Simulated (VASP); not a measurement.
AlGaN2: single point with LDA

AlGaN2:

```
Al Ga N
1.0
    -3.14088    0.00000    0.00000
     0.00000   -3.14088    0.00000
    -0.52358    0.52358    8.84768
Al Ga N
2 2 4
Direct
  0.36406 0.63594 0.81545
  0.44741 0.55259 0.31545
  0.90574 0.09426 0.56545
  0.98909 0.01091 0.06545
  0.34421 0.15579 0.93458
  0.42756 0.07244 0.43458
  0.88392 0.61608 0.69632
  0.96727 0.53273 0.19632
```

This cell differs from its parent crystal: the part above a cut slid along it.

* Program: VASP 6.6.1
* Task: single point
* Functional: LDA
* Potentials or basis: VASP PAW LDA potentials, release 64 (Al, Ga_d, N)
* Cutoff: 600 eV
* k mesh: 7 × 7 × 3
* Occupations: gaussian, width 0.05 eV
* Spin: no spin polarisation

| Quantity | Value |
| --- | --- |
| Pressure | 2.3 GPa |
| Largest force | 6.502 eV/Å |
| Band gap on the k mesh | 2.31 eV (least direct gap 2.36 eV) |

Forces on the atoms (eV/Å):
```
Al  -0.467  0.268 -0.496
Al  -0.076 -0.106  0.190
Ga  -0.009 -0.021  0.089
Ga   4.333  0.694  4.793
N   -4.616 -0.306 -4.568
N    0.068 -0.033  0.067
N    0.005  0.154 -0.278
N    0.763 -0.649  0.203
```

Stress tensor (GPa, compression positive):
```
 3.74  3.20 13.48
 3.20 -5.99 -3.68
13.48 -3.68  9.12
```

Levels at points of the mesh, in eV from the valence-band top:
| k point | band 22 | band 23 | band 24 | band 25 | band 26 | band 27 | band 28 | band 29 | band 30 | band 31 |
| --- | --- | --- | --- | --- | --- | --- | --- | --- | --- | --- |
| (0.00, 0.00, 0.00) | -1.35 | -0.91 | -0.48 | -0.13 | -0.06 | 2.31 | 3.39 | 4.62 | 5.04 | 7.24 |

Run time: 4.8 min on 1 thread of Oxide Virtual Turin-like Processor, with other jobs on the host, peak memory 0.32 GiB.

Caveat: the cell differs from its parent crystal (the part above a cut slid along it); the stress differs along the axes, from -6 to 9 GPa; forces of over 1 eV/Å act on the atoms, so gaps and moduli don't describe the material at rest. A k mesh can miss the band edges.
